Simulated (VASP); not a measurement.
# BaBe3 (Fm-3m) in VASP: further runs

Runs on BaBe3. Level: PBE. Tasks: single point.

Program: VASP 6.6.1. These are calculated values, not measurements. Logs are shortened: lines on timing, memory, paths and dates and some standing lists are left out, and cuts for length are marked.

**1. The cell of the first run**

Symmetry: Fm-3m, No. 225, cubic system. The conventional cell has a = 6.685 Å, b = 6.685 Å, c = 6.685 Å, α = 90.00°, β = 90.00°, γ = 90.00°. Ba (site symmetry m-3m) has 14 Be at 2.89 to 3.34 Å within 3.8 Å. Within 3.8 Å of Be (site symmetry m-3m) lie 8 Be at 2.89 Å and 6 Ba at 3.34 Å. Be (site symmetry -43m) has 4 Ba at 2.89 Å and 10 Be at 2.89 to 3.34 Å within 3.8 Å.

**2. Single point, PBE**

INCAR reads:

```
SYSTEM = BaBe3
ALGO = Normal
EDIFF = 1E-6
ENCUT = 600
GGA = PE
GGA_COMPAT = .FALSE.
ISIF = 2
ISMEAR = 0
LASPH = .TRUE.
LCHARG = .TRUE.
LELF = .TRUE.
LREAL = .FALSE.
LVHAR = .TRUE.
LWAVE = .FALSE.
NBANDS = 16
NELM = 120
PREC = Accurate
SIGMA = 0.1
```

KPOINTS reads:

```
k-points
0
G
  12 12 12
  0 0 0
```

POSCAR reads:

```
BaBe3
1.0
    0.0000000000      3.3424196072      3.3424196072
    3.3424196072      0.0000000000      3.3424196072
    3.3424196072      3.3424196072      0.0000000000
Ba Be
1 3
Direct
    0.0000000000      0.0000000000      0.0000000000
    0.5000000000      0.5000000000      0.5000000000
    0.2500000000      0.2500000000      0.2500000000
    0.7500000000      0.7500000000      0.7500000000
```

Potentials or basis: VASP PAW PBE potentials, release 64 (Ba_sv, Be).

The run is started by

```bash
$ cat potpaw_PBE.64/Ba_sv/POTCAR potpaw_PBE.64/Be/POTCAR > POTCAR
$ mpirun -np 1 vasp_std > vasp.out
```

OUTCAR:

```text
SYSTEM = BaBe3
   EDIFF = 1E-6
   ENCUT = 600
   GGA = PE
   ISIF = 2
   ISMEAR = 0
   LASPH = .TRUE.
   LREAL = .FALSE.
   NELM = 120
   PREC = Accurate

 ion  position               nearest neighbor table
   1  0.000  0.000  0.000-   4 2.89   4 2.89   4 2.89   3 2.89   4 2.89   3 2.89   3 2.89   3 2.89
                             2 3.34   2 3.34   2 3.34   2 3.34   2 3.34   2 3.34
   2  0.500  0.500  0.500-   1 3.34   1 3.34   1 3.34   1 3.34   1 3.34   1 3.34
   3  0.250  0.250  0.250-   1 2.89   1 2.89   1 2.89   1 2.89
   4  0.750  0.750  0.750-   1 2.89   1 2.89   1 2.89   1 2.89

  LATTYP: Found a face centered cubic cell.
 ALAT       =     6.6848392144

  Lattice vectors:

 A1 = (   0.0000000000,   3.3424196072,   3.3424196072)
 A2 = (   3.3424196072,   0.0000000000,   3.3424196072)
 A3 = (   3.3424196072,   3.3424196072,   0.0000000000)

Analysis of symmetry for initial positions (statically):
=====================================================================
 Subroutine PRICEL returns:
 Original cell was already a primitive cell.

 Routine SETGRP: Setting up the symmetry group for a
 face centered cubic supercell.

 Subroutine GETGRP returns: Found 48 space group operations
 (whereof 48 operations were pure point group operations)
 out of a pool of 48 trial point group operations.

The static configuration has the point symmetry O_h .

Analysis of symmetry for dynamics (positions and initial velocities):
=====================================================================
 Subroutine PRICEL returns:
 Original cell was already a primitive cell.

 Routine SETGRP: Setting up the symmetry group for a
 face centered cubic supercell.

 Subroutine GETGRP returns: Found 48 space group operations
 (whereof 48 operations were pure point group operations)
 out of a pool of 48 trial point group operations.

The dynamic configuration has the point symmetry O_h .

 Subroutine INISYM returns: Found 48 space group operations
 (whereof 48 operations are pure point group operations),
 and found     1 'primitive' translations

----------------------------------------------------------------------------------------

                                     Primitive cell

  volume of cell :      74.6815

  direct lattice vectors                    reciprocal lattice vectors
     0.000000000  3.342419607  3.342419607    -0.149592229  0.149592229  0.149592229
[... 93 lines left out ...]
   NSW    =      0    number of steps for IOM
   IBRION =     -1    ionic relax: 0-MD 1-quasi-New 2-CG
   NFREE  =      0    steps in history (QN), initial steepest desc. (CG)
   ISIF   =      2    stress and relaxation
   ISYM   =      2    0-nonsym 1-usesym 2-fastsym
   POTIM  = 0.5000    time-step for ionic-motion
   TEBEG  =    0.0;   TEEND  =   0.0 temperature during run
   PSTRESS=    0.0 pullay stress
   NELECT =      16.0000    total number of electrons
   NUPDOWN=      -1.0000    fix difference up-down
   EMIN   =  10.00;   EMAX   =-10.00  energy-range for DOS
   EFERMI =   0.00;   METHOD = LEGACY
   ISMEAR =     0;   SIGMA  =   0.10  broadening in eV -4-tet -1-fermi 0-gaus
   EFERMI_NEDOS =   21; number of points for ismear=-14 and -15
   IALGO  =     38    algorithm
   IMIX   =      4    mixing-type and parameters
     AMIX     =   0.40;   BMIX     =  1.00
     AMIX_MAG =   1.60;   BMIX_MAG =  1.00
  volume/ion in A,a.u.               =      18.67       125.99
  Fermi-wavevector in a.u.,A,eV,Ry     =   0.979589  1.851155 13.056075  0.959594
  Thomas-Fermi vector in A             =   2.110454
   LORBIT       =      0    0 simple, 1 ext, 2 COOP (PROOUT), +10 PAW based schemes
   GGA     = PE    functional components
   LHFCALC =     F    Hartree Fock is set to
   AEXX    =    0.0000 exact exchange contribution
   IVDW    =     0    specifies the selected vdW correction
   LEPSILON=     F    determine dielectric tensor
   LRPA    =     F    only Hartree local field effects (RPA)
 non-spin polarized calculation
 Gauss-broadening in eV      SIGMA  =   0.10
  energy-cutoff  :      600.00
  volume of cell :       74.68
 maximum number of plane-waves:      2525
 NGX is ok and might be reduce to    40
   NGX = 19   NGY = 19   NGZ = 19

 number of electron      15.9999999 magnetization

 Free energy of the ion-electron system (eV)
  ---------------------------------------------------
  ext. energy  EPLUGINS =         0.00000000
  ---------------------------------------------------
  free energy    TOTEN  =        -9.24090131 eV

  energy without entropy =       -9.23497454  energy(sigma->0) =       -9.23793793

 E-fermi :   2.7672     XC(G=0):  -9.3087

 val. band max:        2.7588038797   @ k =   0.4167   0.3333   0.0000
 cond. band min:       2.7680263983   @ k =   0.5000   0.3333   0.0000
 fundamental gap:      0.0092225186
 Fermi energy:         2.7671927198

 k-point     1 :       0.0000    0.0000    0.0000
  band No.  band energies     occupation
      1     -23.5452      2.00000
      2      -8.9060      2.00000
      3      -8.9060      2.00000
      4      -8.9060      2.00000
      5      -2.8644      2.00000
      6       2.2059      2.00000
[... 433 lines left out ...]
      3      -9.0986      2.00000
      4      -9.0073      2.00000
      5      -0.5515      2.00000
      6       0.1789      2.00000
[... 8 lines left out ...]
     15       9.1560      0.00000
     16      10.4308      0.00000

 [... further k-points ...]

------------------------ aborting loop because EDIFF is reached ----------------------------------------

  FORCE on cell =-STRESS in cart. coord.  units (eV):
  Direction    XX          YY          ZZ          XY          YZ          ZX
  --------------------------------------------------------------------------------------
  -------------------------------------------------------------------------------------
  Total        0.1291130      0.1291130      0.1291130      0.0000000      0.0000000      0.0000000
  in kB        2.7699237      2.7699237      2.7699237      0.0000000      0.0000000      0.0000000
  external PRESSURE =       2.7699237 kB  Pullay stress =       0.0000000 kB

 VOLUME and BASIS-vectors are now :
 -----------------------------------------------------------------------------
  energy-cutoff  :      600.00
  volume of cell :       74.68
      direct lattice vectors                 reciprocal lattice vectors
     0.000000000  3.342419607  3.342419607    -0.149592229  0.149592229  0.149592229
     3.342419607  0.000000000  3.342419607     0.149592229 -0.149592229  0.149592229
     3.342419607  3.342419607  0.000000000     0.149592229  0.149592229 -0.149592229

 POSITION                                       TOTAL-FORCE (eV/Angst)
 -----------------------------------------------------------------------------------
      0.00000      0.00000      0.00000        -0.000000      0.000000     -0.000000
      3.34242      3.34242      3.34242        -0.000000      0.000000     -0.000000
      1.67121      1.67121      1.67121         0.000000      0.000000      0.000000
      5.01363      5.01363      5.01363        -0.000000     -0.000000      0.000000
 -----------------------------------------------------------------------------------
    total drift:                               -0.000000      0.000000     -0.000000

  FREE ENERGIE OF THE ION-ELECTRON SYSTEM (eV)
  ---------------------------------------------------
  free  energy   TOTEN  =        -9.2409013112 eV

  energy  without entropy=       -9.2349745396  energy(sigma->0) =       -9.23793793
```

OSZICAR:

```text
N       E                     dE             d eps       ncg     rms          rms(c)
DAV:   1     0.648705663081E+02    0.64871E+02   -0.69193E+03  2304   0.955E+02
DAV:   2    -0.494268301481E+01   -0.69813E+02   -0.63101E+02  3224   0.158E+02
DAV:   3    -0.919362640546E+01   -0.42509E+01   -0.42058E+01  3256   0.415E+01
DAV:   4    -0.929819570056E+01   -0.10457E+00   -0.10453E+00  2992   0.622E+00
DAV:   5    -0.930254870996E+01   -0.43530E-02   -0.43529E-02  3416   0.102E+00    0.766E+00
DAV:   6    -0.925781155834E+01    0.44737E-01   -0.27098E-02  3152   0.994E-01    0.449E+00
DAV:   7    -0.924134520130E+01    0.16466E-01   -0.32955E-02  3248   0.137E+00    0.273E-01
DAV:   8    -0.924084067028E+01    0.50453E-03   -0.23986E-03  2888   0.312E-01    0.529E-02
DAV:   9    -0.924088595808E+01   -0.45288E-04   -0.16251E-04  2960   0.754E-02    0.236E-02
DAV:  10    -0.924089964352E+01   -0.13685E-04   -0.13583E-05  2960   0.277E-02    0.149E-02
DAV:  11    -0.924090125813E+01   -0.16146E-05   -0.58167E-06  3048   0.187E-02    0.586E-03
DAV:  12    -0.924090131123E+01   -0.53100E-07   -0.21388E-07  1600   0.323E-03
   1 F= -.92409013E+01 E0= -.92379379E+01  d E =-.592677E-02
```

Run time: 97 s. Hardware: 1 thread of Intel Xeon (Emerald Rapids), shared host; peak memory 0.3 GiB.

Results:

| Property | Result |
| --- | --- |
| Free energy | -9.2409 eV |
| Pressure | 0.3 GPa |
| Band gap on the k mesh | zero (bands 8 and 9 overlap by 0.68 eV) |

Caveat: spin-orbit coupling is left out, which moves the levels of the heavy elements.

[end of part 1 of 2]

The gap in the log of VASP goes by the Fermi energy; the results here count the filled bands.